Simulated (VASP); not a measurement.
# La (P6_3/mmc) in VASP: single point with PBE

Aim: the single point of La with PBE.

All numbers are computed with VASP 6.6.1; they aren't measurements. Logs are shortened: lines on timing, memory, paths and dates and some standing lists are left out, and cuts for length are marked.

### Step 1. The cell of the first run

It takes space group P6_3/mmc (No. 194, hexagonal). The conventional cell has a = 3.750 Å, b = 3.750 Å, c = 6.070 Å, α = 90.00°, β = 90.00°, γ = 120.00°. La (site symmetry -6m2) has 12 La at 3.73 to 3.75 Å within 4.9 Å.

### Step 2. Single point, PBE

INCAR

```
PREC = Accurate
ENCUT = 500
EDIFF = 1E-6
ISMEAR = 1
SIGMA = 0.1
LREAL = F
LASPH = T
NELM = 200
ALGO = Normal
ISIF = 2
LWAVE = F
LCHARG = T
GGA = PE
LELF = T
LVHAR = T
NBANDS = 18
GGA_COMPAT = F
LMAXMIX = 6
```

KPOINTS

```
regular mesh
0
Gamma
  8 8 5
```

POSCAR

```
La
1.0
    3.7500000000      0.0000000000      0.0000000000
   -1.8750000000      3.2475952642      0.0000000000
    0.0000000000      0.0000000000      6.0700000000
La
2
Direct
    0.3333330000      0.6666670000      0.2500000000
    0.6666670000      0.3333330000      0.7500000000
```

Potentials or basis: VASP PAW PBE potentials, release 64 (La).

Launch:

```bash
cat potpaw_PBE.64/La/POTCAR > POTCAR
mpirun -np 1 vasp_std > vasp.out
```

OUTCAR:

```text
PREC = Accurate
   ENCUT = 500
   EDIFF = 1E-6
   ISMEAR = 1
   LREAL = F
   LASPH = T
   NELM = 200
   ISIF = 2
   GGA = PE

 ion  position               nearest neighbor table
   1  0.333  0.667  0.250-
   2  0.667  0.333  0.750-

  LATTYP: Found a hexagonal cell.
 ALAT       =     3.7500000000
 C/A-ratio  =     1.6186666667

  Lattice vectors:

 A1 = (   3.7500000000,   0.0000000000,   0.0000000000)
 A2 = (  -1.8750000000,   3.2475952642,   0.0000000000)
 A3 = (   0.0000000000,   0.0000000000,   6.0700000000)

Analysis of symmetry for initial positions (statically):
=====================================================================
 Subroutine PRICEL returns:
 Original cell was already a primitive cell.

 Routine SETGRP: Setting up the symmetry group for a
 hexagonal supercell.

 Subroutine GETGRP returns: Found 24 space group operations
 (whereof 12 operations were pure point group operations)
 out of a pool of 24 trial point group operations.

The static configuration has the point symmetry D_3d.
 The point group associated with its full space group is D_6h.

Analysis of symmetry for dynamics (positions and initial velocities):
=====================================================================
 Subroutine PRICEL returns:
 Original cell was already a primitive cell.

 Routine SETGRP: Setting up the symmetry group for a
 hexagonal supercell.

 Subroutine GETGRP returns: Found 24 space group operations
 (whereof 12 operations were pure point group operations)
 out of a pool of 24 trial point group operations.

The dynamic configuration has the point symmetry D_3d.
 The point group associated with its full space group is D_6h.

 Subroutine INISYM returns: Found 24 space group operations
 (whereof 12 operations are pure point group operations),
 and found     1 'primitive' translations

----------------------------------------------------------------------------------------

                                     Primitive cell

  volume of cell :      73.9234

  direct lattice vectors                    reciprocal lattice vectors
     3.750000000  0.000000000  0.000000000     0.266666667  0.153960072  0.000000000
    -1.875000000  3.247595264  0.000000000     0.000000000  0.307920144  0.000000000
     0.000000000  0.000000000  6.070000000     0.000000000  0.000000000  0.164744646

  length of vectors
     3.750000000  3.750000000  6.070000000     0.307920144  0.307920144  0.164744646

  position of ions in fractional coordinates (direct lattice)
     0.333333000  0.666667000  0.250000000
     0.666667000  0.333333000  0.750000000

  ion indices of the primitive-cell ions
   primitive index   ion index
                 1           1
                 2           2

----------------------------------------------------------------------------------------

 KPOINTS: regular mesh

Automatic generation of k-mesh.
 Grid dimensions read from file:
 generate k-points for:    8    8    5

 Generating k-lattice:

  Cartesian coordinates                     Fractional coordinates (reciprocal lattice)
     0.033333333  0.019245009  0.000000000     0.125000000  0.000000000  0.000000000
     0.000000000  0.038490018  0.000000000     0.000000000  0.125000000  0.000000000
     0.000000000  0.000000000  0.032948929     0.000000000  0.000000000  0.200000000

  Length of vectors
     0.038490018  0.038490018  0.032948929

  Shift w.r.t. Gamma in fractional coordinates (k-lattice)
     0.000000000  0.000000000  0.000000000

 Subroutine IBZKPT returns following result:
 ===========================================

 Found     30 irreducible k-points:

 Following reciprocal coordinates:
            Coordinates               Weight
  0.000000  0.000000  0.000000      1.000000
  0.125000  0.000000  0.000000      6.000000
  0.250000  0.000000  0.000000      6.000000
  0.375000 -0.000000  0.000000      6.000000
  0.500000  0.000000  0.000000      3.000000
  0.125000  0.125000  0.000000      6.000000
[... 16 lines left out ...]
  0.250000  0.000000  0.400000     12.000000
  0.375000 -0.000000  0.400000     12.000000
 [... further k-points ...]
   k-points           NKPTS =     30   k-points in BZ     NKDIM =     30   number of bands    NBANDS=     18
   number of dos      NEDOS =    301   number of ions     NIONS =      2
   total plane-waves  NPLWV =  37632
   dimension x,y,z NGX =    28 NGY =   28 NGZ =   48
   dimension x,y,z NGXF=    56 NGYF=   56 NGZF=   96
   ions per type =               2
   NGX,Y,Z   is equivalent  to a cutoff of  12.41, 12.41, 13.15 a.u.
   NGXF,Y,Z  is equivalent  to a cutoff of  24.83, 24.83, 26.29 a.u.
 SYSTEM =  unknown system
   PREC   = accura    normal or accurate (medium, high low for compatibility)
   ISTART =      0    job   : 0-new  1-cont  2-samecut
   ICHARG =      2    charge: 1-file 2-atom 10-const
   ISPIN  =      1    spin polarized calculation?
   LNONCOLLINEAR =      F non collinear calculations
   LSORBIT =      F    spin-orbit coupling
   LASPH  =      T    aspherical Exc in radial PAW
   ENCUT  =  500.0 eV  36.75 Ry    6.06 a.u.   6.84  6.84 11.07*2*pi/ulx,y,z
   NELM   =    200;   NELMIN=  2; NELMDL= -5     # of ELM steps
   EDIFF  = 0.1E-05   stopping-criterion for ELM
   LREAL  =      F    real-space projection
   EDIFFG = 0.1E-04   stopping-criterion for IOM
   NSW    =      0    number of steps for IOM
   IBRION =     -1    ionic relax: 0-MD 1-quasi-New 2-CG
   NFREE  =      0    steps in history (QN), initial steepest desc. (CG)
   ISIF   =      2    stress and relaxation
   ISYM   =      2    0-nonsym 1-usesym 2-fastsym
   POTIM  = 0.5000    time-step for ionic-motion
   TEBEG  =    0.0;   TEEND  =   0.0 temperature during run
   PSTRESS=    0.0 pullay stress
   NELECT =      22.0000    total number of electrons
   NUPDOWN=      -1.0000    fix difference up-down
   EMIN   =  10.00;   EMAX   =-10.00  energy-range for DOS
   EFERMI =   0.00;   METHOD = LEGACY
   ISMEAR =     1;   SIGMA  =   0.10  broadening in eV -4-tet -1-fermi 0-gaus
   EFERMI_NEDOS =   21; number of points for ismear=-14 and -15
   IALGO  =     38    algorithm
   IMIX   =      4    mixing-type and parameters
     AMIX     =   0.40;   BMIX     =  1.00
     AMIX_MAG =   1.60;   BMIX_MAG =  1.00
  volume/ion in A,a.u.               =      36.96       249.43
  Fermi-wavevector in a.u.,A,eV,Ry     =   1.093004  2.065478 16.254307  1.194658
  Thomas-Fermi vector in A             =   2.229281
   LORBIT       =      0    0 simple, 1 ext, 2 COOP (PROOUT), +10 PAW based schemes
   GGA     = PE    functional components
   LHFCALC =     F    Hartree Fock is set to
   AEXX    =    0.0000 exact exchange contribution
   IVDW    =     0    specifies the selected vdW correction
   LEPSILON=     F    determine dielectric tensor
   LRPA    =     F    only Hartree local field effects (RPA)
 non-spin polarized calculation
 Methfessel and Paxton  Order N= 1 SIGMA  =   0.10
  energy-cutoff  :      500.00
  volume of cell :       73.92
 maximum number of plane-waves:      1898
 NGX is ok and might be reduce to    28

 number of electron      21.9999997 magnetization

 Free energy of the ion-electron system (eV)
  ---------------------------------------------------
  ext. energy  EPLUGINS =         0.00000000
  ---------------------------------------------------
  free energy    TOTEN  =        -9.69332214 eV

  energy without entropy =       -9.69214784  energy(sigma->0) =       -9.69293071

 E-fermi :   7.9151     XC(G=0):  -9.5819

 val. band max:        7.8760624017   @ k =   0.1250   0.1250   0.0000
 cond. band min:       7.9233357197   @ k =   0.2500   0.0000   0.0000
 fundamental gap:      0.0472733180
 Fermi energy:         7.9150627828

 k-point     1 :       0.0000    0.0000    0.0000
  band No.  band energies     occupation
      1     -24.9596      2.00000
      2     -24.7534      2.00000
      3      -9.3533      2.00000
      4      -8.1403      2.00000
      5      -8.1403      2.00000
      6      -7.9534      2.00000
[... 10 lines left out ...]
     17       9.5867     -0.00000
     18       9.6645     -0.00000

 k-point     2 :       0.1250    0.0000    0.0000
  band No.  band energies     occupation
      1     -24.9345      2.00000
      2     -24.7418      2.00000
      3      -9.2879      2.00000
      4      -8.3073      2.00000
      5      -8.1919      2.00000
      6      -8.1235      2.00000
[... 10 lines left out ...]
     17       9.5716     -0.00000
     18       9.6642     -0.00000

 k-point     3 :       0.2500    0.0000    0.0000
  band No.  band energies     occupation
      1     -24.8707      2.00000
      2     -24.7159      2.00000
      3      -9.1099      2.00000
      4      -8.6970      2.00000
      5      -8.5007      2.00000
      6      -8.3069      2.00000
[... 10 lines left out ...]
     17       9.7287     -0.00000
     18       9.7849     -0.00000

 k-point     4 :       0.3750   -0.0000    0.0000
  band No.  band energies     occupation
      1     -24.7986      2.00000
      2     -24.6969      2.00000
      3      -9.0670      2.00000
      4      -8.8778      2.00000
      5      -8.8428      2.00000
      6      -8.4131      2.00000
[... 375 lines left out ...]
      4      -8.5279      2.00000
      5      -8.2051      2.00000
      6      -8.1183      2.00000
[... 10 lines left out ...]
     17       9.6702     -0.00000
     18       9.7186     -0.00000

 k-point    23 :       0.2500    0.0000    0.4000
  band No.  band energies     occupation
      1     -24.8180      2.00000
      2     -24.7702      2.00000
      3      -8.9667      2.00000
      4      -8.7888      2.00000
      5      -8.4039      2.00000
      6      -8.2150      2.00000
[... 10 lines left out ...]
     17       9.6688     -0.00000
     18       9.7096     -0.00000

 k-point    24 :       0.3750   -0.0000    0.4000
  band No.  band energies     occupation
      1     -24.7637      2.00000
      2     -24.7322      2.00000
      3      -9.1884      2.00000
      4      -9.0981      2.00000
      5      -8.4178      2.00000
      6      -8.3072      2.00000
[... 10 lines left out ...]
     17       9.6840     -0.00000
     18       9.7251     -0.00000

 [... further k-points ...]

------------------------ aborting loop because EDIFF is reached ----------------------------------------

  FORCE on cell =-STRESS in cart. coord.  units (eV):
  Direction    XX          YY          ZZ          XY          YZ          ZX
  --------------------------------------------------------------------------------------
  -------------------------------------------------------------------------------------
  Total        0.4324646      0.4324646      0.1917551      0.0000000     -0.0000000     -0.0000000
  in kB        9.3730143      9.3730143      4.1560017      0.0000000     -0.0000000     -0.0000000
  external PRESSURE =       7.6340101 kB  Pullay stress =       0.0000000 kB

 VOLUME and BASIS-vectors are now :
 -----------------------------------------------------------------------------
  energy-cutoff  :      500.00
  volume of cell :       73.92
      direct lattice vectors                 reciprocal lattice vectors
     3.750000000  0.000000000  0.000000000     0.266666667  0.153960072  0.000000000
    -1.875000000  3.247595264  0.000000000     0.000000000  0.307920144  0.000000000
     0.000000000  0.000000000  6.070000000     0.000000000  0.000000000  0.164744646

 POSITION                                       TOTAL-FORCE (eV/Angst)
 -----------------------------------------------------------------------------------
     -0.00000      2.16506      1.51750        -0.000000      0.000000      0.000000
      1.87500      1.08253      4.55250         0.000000     -0.000000      0.000000
 -----------------------------------------------------------------------------------
    total drift:                                0.000420     -0.000243      0.000578

  FREE ENERGIE OF THE ION-ELECTRON SYSTEM (eV)
  ---------------------------------------------------
  free  energy   TOTEN  =        -9.6933221441 eV

  energy  without entropy=       -9.6921478397  energy(sigma->0) =       -9.69293071
```

Run time: 53 s. Hardware: 1 thread of Intel Xeon 8481C, shared host; peak memory 0.21 GiB.

Results:

| Property | Result |
| --- | --- |
| Free energy | -9.6933 eV |
| Pressure | 0.8 GPa |
| Band gap on the k mesh | zero (bands 11 and 12 overlap by 1.30 eV) |

Levels at points of the mesh, in eV from the Fermi level:
```csv
k point,band 8,band 9,band 10,band 11,band 12,band 13,band 14,band 15
"(0.00, 0.00, 0.00)",-15.85,-3.18,-1.77,1.09,1.32,1.32,1.53,1.62
"(0.50, 0.00, 0.00)",-16.04,-1.62,-1.17,-1.16,1.19,1.22,1.29,1.48
```

Caveat: spin-orbit coupling is left out, which moves the levels of the heavy elements.

The gap in the log of VASP goes by the Fermi energy; the results here count the filled bands.